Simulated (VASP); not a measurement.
# I (Cmce) in VASP: single point with BLYP

Aim: the single point of I with BLYP.

Program: VASP 6.6.1. These are calculated values, not measurements. Logs are shortened: lines on timing, memory, paths and dates and some standing lists are left out, and cuts for length are marked.

### 1 The cell of the first run

It takes space group Cmce (No. 64, orthorhombic). The conventional cell has a = 12.962 Å, b = 4.988 Å, c = 10.009 Å, α = 90.00°, β = 90.00°, γ = 90.00°. Within 3.7 Å of I (site symmetry m) lie 3 I at 2.84 to 3.59 Å.

### 2 Single point, BLYP

Input file INCAR:

```
PREC = Accurate ; ENCUT = 500
EDIFF = 1E-6 ; ISMEAR = -1
SIGMA = 0.1 ; LREAL = False
LASPH = True ; NELM = 120
ALGO = Normal ; ISIF = 2
LWAVE = False ; LCHARG = True
GGA = B5 ; ALDAX = 1.0
AGGAX = 1.0 ; AGGAC = 1.0
ALDAC = 0.0 ; LELF = True
LVHAR = True ; NBANDS = 22
GGA_COMPAT = False
```

Input file KPOINTS:

```
regular mesh
0
Gamma
  4 4 2
```

Input file POSCAR:

```
I
1.0
    6.4808877652     -2.4939388359      0.0000000000
    6.4808877652      2.4939388359      0.0000000000
    0.0000000000      0.0000000000     10.0089431546
I
4
Direct
    0.8526300055      0.1473699945      0.1211722215
    0.6473699945      0.3526300055      0.6211722215
    0.1473699945      0.8526300055      0.8788277785
    0.3526300055      0.6473699945      0.3788277785
```

Potentials or basis: VASP PAW PBE potentials, release 64 (I).

The run is started by

```sh
$ cat potpaw_PBE.64/I/POTCAR > POTCAR
$ mpirun -np 1 vasp_std > vasp.out
```

OUTCAR:

```text
PREC = Accurate
   ENCUT = 500
   EDIFF = 1E-6
   ISMEAR = -1
   LREAL = False
   LASPH = True
   NELM = 120
   ISIF = 2
   GGA = B5

 ion  position               nearest neighbor table
   1  0.853  0.147  0.121-   3 2.84
   2  0.647  0.353  0.621-   4 2.84
   3  0.147  0.853  0.879-   1 2.84
   4  0.353  0.647  0.379-   2 2.84

  LATTYP: Found a base centered orthorhombic cell.
 ALAT       =     4.9878776718
 B/A-ratio  =     2.5986554569
 C/A-ratio  =     2.0066536939

  Lattice vectors:

 A1 = (  -6.4808877652,  -2.4939388359,   0.0000000000)
 A2 = (   6.4808877652,  -2.4939388359,   0.0000000000)
 A3 = (   0.0000000000,   0.0000000000,  10.0089431546)

Analysis of symmetry for initial positions (statically):
=====================================================================
 Subroutine PRICEL returns:
 Original cell was already a primitive cell.

 Routine SETGRP: Setting up the symmetry group for a
 base centered orthorhombic supercell.

 Subroutine GETGRP returns: Found  8 space group operations
 (whereof  4 operations were pure point group operations)
 out of a pool of  8 trial point group operations.

The static configuration has the point symmetry C_2h.
 The point group associated with its full space group is D_2h.

Analysis of symmetry for dynamics (positions and initial velocities):
=====================================================================
 Subroutine PRICEL returns:
 Original cell was already a primitive cell.

 Routine SETGRP: Setting up the symmetry group for a
 base centered orthorhombic supercell.

 Subroutine GETGRP returns: Found  8 space group operations
 (whereof  4 operations were pure point group operations)
 out of a pool of  8 trial point group operations.

The dynamic configuration has the point symmetry C_2h.
 The point group associated with its full space group is D_2h.

 Subroutine INISYM returns: Found  8 space group operations
 (whereof  4 operations are pure point group operations),
 and found     1 'primitive' translations

----------------------------------------------------------------------------------------

                                     Primitive cell

  volume of cell :     323.5478

  direct lattice vectors                    reciprocal lattice vectors
     6.480887765 -2.493938836  0.000000000     0.077149924 -0.200486072  0.000000000
     6.480887765  2.493938836  0.000000000     0.077149924  0.200486072  0.000000000
     0.000000000  0.000000000 10.008943155     0.000000000  0.000000000  0.099910648

  length of vectors
     6.944180091  6.944180091 10.008943155     0.214818006  0.214818006  0.099910648

  position of ions in fractional coordinates (direct lattice)
     0.852630006  0.147369994  0.121172221
     0.647369994  0.352630006  0.621172221
     0.147369994  0.852630006  0.878827779
     0.352630006  0.647369994  0.378827779

  ion indices of the primitive-cell ions
   primitive index   ion index
                 1           1
                 2           2
                 3           3
                 4           4

----------------------------------------------------------------------------------------

 KPOINTS: regular mesh

Automatic generation of k-mesh.
 Grid dimensions read from file:
 generate k-points for:    4    4    2

 Generating k-lattice:

  Cartesian coordinates                     Fractional coordinates (reciprocal lattice)
     0.019287481 -0.050121518  0.000000000     0.250000000 -0.000000000  0.000000000
     0.019287481  0.050121518  0.000000000    -0.000000000  0.250000000  0.000000000
     0.000000000  0.000000000  0.049955324     0.000000000  0.000000000  0.500000000

  Length of vectors
     0.053704502  0.053704502  0.049955324

  Shift w.r.t. Gamma in fractional coordinates (k-lattice)
     0.000000000  0.000000000  0.000000000

 Subroutine IBZKPT returns following result:
 ===========================================

 Found     14 irreducible k-points:

 Following reciprocal coordinates:
            Coordinates               Weight
  0.000000  0.000000  0.000000      1.000000
  0.250000  0.000000  0.000000      4.000000
  0.500000  0.000000  0.000000      2.000000
  0.250000  0.250000  0.000000      2.000000
  0.500000  0.250000  0.000000      4.000000
 -0.250000  0.250000  0.000000      2.000000
  0.500000  0.500000  0.000000      1.000000
  0.000000  0.000000  0.500000      1.000000
  0.250000  0.000000  0.500000      4.000000
  0.500000  0.000000  0.500000      2.000000
  0.250000  0.250000  0.500000      2.000000
  0.500000  0.250000  0.500000      4.000000
 -0.250000  0.250000  0.500000      2.000000
  0.500000  0.500000  0.500000      1.000000
   k-points           NKPTS =     14   k-points in BZ     NKDIM =     14   number of bands    NBANDS=     22
   number of dos      NEDOS =    301   number of ions     NIONS =      4
   total plane-waves  NPLWV = 233280
   dimension x,y,z NGX =    54 NGY =   54 NGZ =   80
   dimension x,y,z NGXF=   108 NGYF=  108 NGZF=  160
   ions per type =               4
   NGX,Y,Z   is equivalent  to a cutoff of  12.93, 12.93, 13.29 a.u.
   NGXF,Y,Z  is equivalent  to a cutoff of  25.86, 25.86, 26.58 a.u.
 SYSTEM =  unknown system
   PREC   = accura    normal or accurate (medium, high low for compatibility)
   ISTART =      0    job   : 0-new  1-cont  2-samecut
   ICHARG =      2    charge: 1-file 2-atom 10-const
   ISPIN  =      1    spin polarized calculation?
   LNONCOLLINEAR =      F non collinear calculations
   LSORBIT =      F    spin-orbit coupling
   LASPH  =      T    aspherical Exc in radial PAW
   ENCUT  =  500.0 eV  36.75 Ry    6.06 a.u.  12.66 12.66 18.25*2*pi/ulx,y,z
   NELM   =    120;   NELMIN=  2; NELMDL= -5     # of ELM steps
   EDIFF  = 0.1E-05   stopping-criterion for ELM
   LREAL  =      F    real-space projection
   EDIFFG = 0.1E-04   stopping-criterion for IOM
   NSW    =      0    number of steps for IOM
   IBRION =     -1    ionic relax: 0-MD 1-quasi-New 2-CG
   NFREE  =      0    steps in history (QN), initial steepest desc. (CG)
   ISIF   =      2    stress and relaxation
   ISYM   =      2    0-nonsym 1-usesym 2-fastsym
   POTIM  = 0.5000    time-step for ionic-motion
   TEBEG  =    0.0;   TEEND  =   0.0 temperature during run
   PSTRESS=    0.0 pullay stress
   NELECT =      28.0000    total number of electrons
   NUPDOWN=      -1.0000    fix difference up-down
   EMIN   =  10.00;   EMAX   =-10.00  energy-range for DOS
   EFERMI =   0.00;   METHOD = LEGACY
   ISMEAR =    -1;   SIGMA  =   0.10  broadening in eV -4-tet -1-fermi 0-gaus
   EFERMI_NEDOS =   21; number of points for ismear=-14 and -15
   IALGO  =     38    algorithm
   IMIX   =      4    mixing-type and parameters
     AMIX     =   0.40;   BMIX     =  1.00
     AMIX_MAG =   1.60;   BMIX_MAG =  1.00
  volume/ion in A,a.u.               =      80.89       545.85
  Fermi-wavevector in a.u.,A,eV,Ry     =   0.724127  1.368401  7.134347  0.524360
  Thomas-Fermi vector in A             =   1.814518
   LORBIT       =      0    0 simple, 1 ext, 2 COOP (PROOUT), +10 PAW based schemes
   GGA     = B5    functional components
   LHFCALC =     F    Hartree Fock is set to
   AEXX    =    0.0000 exact exchange contribution
   IVDW    =     0    specifies the selected vdW correction
   LEPSILON=     F    determine dielectric tensor
   LRPA    =     F    only Hartree local field effects (RPA)
 non-spin polarized calculation
  energy-cutoff  :      500.00
  volume of cell :      323.55
 maximum number of plane-waves:      8250
 NGX is ok and might be reduce to    54

 number of electron      28.0000002 magnetization

 Free energy of the ion-electron system (eV)
  ---------------------------------------------------
  ext. energy  EPLUGINS =         0.00000000
  ---------------------------------------------------
  free energy    TOTEN  =        -4.89445095 eV

  energy without entropy =       -4.89065526  energy(sigma->0) =       -4.89255311

 E-fermi :  -0.8838     XC(G=0):  -4.9241

 val. band max:       -1.4473447837   @ k =   0.0000   0.0000   0.0000
 cond. band min:      -0.3876697849   @ k =   0.0000   0.0000   0.0000
 fundamental gap:      1.0596749989
 Fermi energy:        -0.8837534471

 k-point     1 :       0.0000    0.0000    0.0000
  band No.  band energies     occupation
      1     -14.2040      2.00000
      2     -13.7572      2.00000
      3     -12.7356      2.00000
      4     -11.9941      2.00000
      5      -5.2054      2.00000
      6      -4.3523      2.00000
[... 14 lines left out ...]
     21       5.6743      0.00000
     22       5.8188      0.00000

 k-point     2 :       0.2500    0.0000    0.0000
  band No.  band energies     occupation
      1     -14.1046      2.00000
      2     -13.7812      2.00000
      3     -12.6508      2.00000
      4     -12.1362      2.00000
      5      -5.2476      2.00000
      6      -4.7478      2.00000
[... 14 lines left out ...]
     21       5.4615      0.00000
     22       5.6181      0.00000

 k-point     3 :       0.5000    0.0000    0.0000
  band No.  band energies     occupation
      1     -13.9037      2.00000
      2     -13.9037      2.00000
      3     -12.4229      2.00000
      4     -12.4229      2.00000
      5      -5.2338      2.00000
      6      -5.2338      2.00000
[... 14 lines left out ...]
     21       6.5275      0.00000
     22       6.5275      0.00000
[... 226 lines left out ...]
 k-point    13 :      -0.2500    0.2500    0.5000
  band No.  band energies     occupation
      1     -13.9032      2.00000
      2     -13.9032      2.00000
      3     -12.4244      2.00000
      4     -12.4244      2.00000
      5      -5.0517      2.00000
      6      -5.0517      2.00000
[... 14 lines left out ...]
     21       5.5787      0.00000
     22       5.5787      0.00000

 k-point    14 :       0.5000    0.5000    0.5000
  band No.  band energies     occupation
      1     -14.0245      2.00000
      2     -14.0245      2.00000
      3     -12.3256      2.00000
      4     -12.3256      2.00000
      5      -4.8430      2.00000
      6      -4.8430      2.00000
[... 14 lines left out ...]
     21       5.5461      0.00000
     22       5.5461      0.00000

------------------------ aborting loop because EDIFF is reached ----------------------------------------

  FORCE on cell =-STRESS in cart. coord.  units (eV):
  Direction    XX          YY          ZZ          XY          YZ          ZX
  --------------------------------------------------------------------------------------
  -------------------------------------------------------------------------------------
  Total        0.0815533      0.0404453      0.1442771      0.0000000      0.0000000      0.0000000
  in kB        0.4038438      0.2002810      0.7144459      0.0000000      0.0000000      0.0000000
  external PRESSURE =       0.4395236 kB  Pullay stress =       0.0000000 kB

 VOLUME and BASIS-vectors are now :
 -----------------------------------------------------------------------------
  energy-cutoff  :      500.00
  volume of cell :      323.55
      direct lattice vectors                 reciprocal lattice vectors
     6.480887765 -2.493938836  0.000000000     0.077149924 -0.200486072  0.000000000
     6.480887765  2.493938836  0.000000000     0.077149924  0.200486072  0.000000000
     0.000000000  0.000000000 10.008943155     0.000000000  0.000000000  0.099910648

 POSITION                                       TOTAL-FORCE (eV/Angst)
 -----------------------------------------------------------------------------------
      6.48089     -1.75888      1.21281         0.000000      0.002394      0.006272
      6.48089     -0.73506      6.21728         0.000000     -0.002394      0.006272
      6.48089      1.75888      8.79614         0.000000     -0.002394     -0.006272
      6.48089      0.73506      3.79167         0.000000      0.002394     -0.006272
 -----------------------------------------------------------------------------------
    total drift:                               -0.000000      0.000000      0.000000

  FREE ENERGIE OF THE ION-ELECTRON SYSTEM (eV)
  ---------------------------------------------------
  free  energy   TOTEN  =        -4.8944509532 eV

  energy  without entropy=       -4.8906552634  energy(sigma->0) =       -4.89255311
```

Wall time 3.3 min (1 thread of Intel Xeon 8481C, shared host); peak memory 0.52 GiB.

What came out:

```
Free energy            : -4.8945 eV
Pressure               : 0.0 GPa
Largest force          : 0.007 eV/Å
Band gap on the k mesh : 1.06 eV
```

Forces in eV/Å, atoms in the order of the input:
```
I    0.000  0.002  0.006
I    0.000 -0.002  0.006
I    0.000 -0.002 -0.006
I    0.000  0.002 -0.006
```

Caveat: this functional lacks dispersion, which holds the molecules together, so the pressure and a relaxed volume are unreliable; the PAW data sets were made with another functional, which shifts forces and pressure a little; spin-orbit coupling is left out, which moves the levels of the heavy elements. A k mesh can miss the band edges.
